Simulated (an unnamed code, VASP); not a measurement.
# Two plane-wave programs on CdSe

```
Cd Se
1.0
     4.33983    0.00000    0.00000
    -2.16992    3.75840    0.00000
     0.00000    0.00000    7.07840
Cd Se
2 2
Direct
  0.33333 0.66667 0.98144
  0.66667 0.33333 0.48144
  0.33333 0.66667 0.39456
  0.66667 0.33333 0.89456
```

Change from the starting cell: polar distortion scaled by 0.70.

Alike in both runs: task single point; functional r2SCAN; k mesh 9 × 9 × 6; no spin polarisation.

|  | VASP | unnamed code |
| --- | --- | --- |
| version | VASP 6.6.1 | unnamed code |
| potentials or method | VASP PAW PBE potentials, release 64 (Cd, Se) | scalar-relativistic, plane waves, PAW |
| plane-wave cutoff (eV) | 520 | 600 |
| occupations | gaussian, width 0.01 eV | fixed |
| valence electrons in the cell | 36 | 72 |

The unnamed code gave:

* gap on the k mesh at the Fermi level (eV): 1.21
* least direct gap on the mesh (eV): 1.21
* pressure (GPa): 1.0
* traceless stress, the component that is largest in VASP (GPa): -3.35
* rms of the force components (eV/Å): 0.369

What did VASP give for the same quantities?

gap on the k mesh at the Fermi level (eV): 1.20; least direct gap on the mesh (eV): 1.20; pressure (GPa): 1.2; traceless stress, the component that is largest in VASP (GPa): -3.48; rms of the force components (eV/Å): 0.379.

VASP's potentials were made for PBE, not for r2SCAN. Atom by atom the forces differ by 0.010 eV/Å (rms over components). VASP's potentials hold 36 valence electrons a cell and the unnamed code's 72, so a difference there can come from the potentials and not from the codes.

Time and hardware:

|  | VASP | unnamed code |
| --- | --- | --- |
| wall time | not given | 17 s |
| run on | 1 core | 4 threads |
| processor | AMD EPYC 9R45 (Zen 5) | Intel Xeon 6975P-C (Granite Rapids) |
| launch command | `mpirun -np 1 vasp_std > vasp.out` | `dft run input.yaml --threads 4 --pin off --max-ram 10240MiB --backend cpu --events-out ev --progress --plain --runs-dir out` |

Each time is that of a single run on a shared host, so it is rough. A time includes anything else that the run computed. The unnamed code was a development build. These times show the scale of the cost.
